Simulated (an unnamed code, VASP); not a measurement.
**Two plane-wave programs on Te3Pd**

Contents of INCAR:

```
SYSTEM = Te3Pd
  PREC = Accurate
  ENCUT = 500
  EDIFF = 1E-6
  ISMEAR = 0
  SIGMA = 0.1
  LREAL = .False.
  LASPH = .True.
  NELM = 200
  ALGO = Normal
  ISIF = 2
  LWAVE = .False.
  LCHARG = .False.
  ISPIN = 2
  MAGMOM = 0 0 0 0 0 0 1 1
  LORBIT = 11
  LMAXMIX = 4
  GGA = PE
  NBANDS = 42
  GGA_COMPAT = .False.
```

Contents of KPOINTS:

```
regular mesh
0
Gamma
  4 4 4
  0 0 0
```

POSCAR

```
Te3Pd
1.0
    5.8974931726      0.0000000000      0.0000000000
    0.0000000000      5.8974931726      0.0000000000
    0.0000000000      0.0000000000      5.8974931726
Te Pd
6 2
Direct
    0.2500000000      0.0000000000      0.5000000000
    0.7500000000      0.0000000000      0.5000000000
    0.5000000000      0.2500000000      0.0000000000
    0.5000000000      0.7500000000      0.0000000000
    0.0000000000      0.5000000000      0.2500000000
    0.0000000000      0.5000000000      0.7500000000
    0.0000000000      0.0000000000      0.0000000000
    0.5000000000      0.5000000000      0.5000000000
```

Input for the unnamed code:

```yaml
crystal:
  lattice:
    - [5.8974931726, 0.0, 0.0]
    - [0.0, 5.8974931726, 0.0]
    - [0.0, 0.0, 5.8974931726]
  atoms:
    - { symbol: Te, position: [0.25, 0.0, 0.5] }
    - { symbol: Te, position: [0.75, 0.0, 0.5] }
    - { symbol: Te, position: [0.5, 0.25, 0.0] }
    - { symbol: Te, position: [0.5, 0.75, 0.0] }
    - { symbol: Te, position: [0.0, 0.5, 0.25] }
    - { symbol: Te, position: [0.0, 0.5, 0.75] }
    - { symbol: Pd, position: [0.0, 0.0, 0.0], spin: 1.0 }
    - { symbol: Pd, position: [0.5, 0.5, 0.5], spin: 1.0 }
basis:
  ecutwfc: 420
kpoints:
  mp_grid: { grid: [4, 4, 4] }
hamiltonian:
  xc: pbe
scf:
  occupations: { method: gaussian, width: 0.1 }
  lower_state_search: "off"
output:
  forces: true
  stress: true
  eigenvalues: true
  populations: true
magnetization:
  spin_polarized: true
```

Alike in both runs: task single point; functional PBE; k mesh 4 × 4 × 4; occupations gaussian, width 0.1 eV; collinear spin.

|  | VASP | unnamed code |
| --- | --- | --- |
| version | VASP 6.6.1 | unnamed code |
| potentials or method | VASP PAW PBE potentials, release 64 (Te, Pd) | scalar-relativistic, plane waves, PAW |
| plane-wave cutoff (eV) | 500 | 420 |
| valence electrons in the cell | 56 | 132 |

The unnamed code gave:

| Property | Result |
| --- | --- |
| gap on the k mesh at the Fermi level (eV) | none |
| pressure (GPa) | -0.1 |
| net moment per atom (μB) | 0.00 |

Problem. Estimate VASP's values.

Solution. gap on the k mesh at the Fermi level (eV): none; pressure (GPa): -0.2; net moment per atom (μB): 0.00.

A gap of «none» marks a metal or a gap that the smearing closes. VASP's potentials hold 56 valence electrons a cell and the unnamed code's 132, so a difference there can come from the potentials and not from the codes. The unnamed code's warnings: seeded moment not kept.

Spin-orbit coupling is off throughout.

Time and hardware:

- unnamed code: 29 s of wall time on 1 thread of an AMD EPYC 7B13 (Zen 3), started by `dft run input.yaml --threads 1 --pin off --max-ram 2560MiB --backend cpu --events-out ev --progress --plain --runs-dir out`.

Each run was timed once on a shared host, so it is rough. A time includes anything else that the run computed. The unnamed code was a development build.
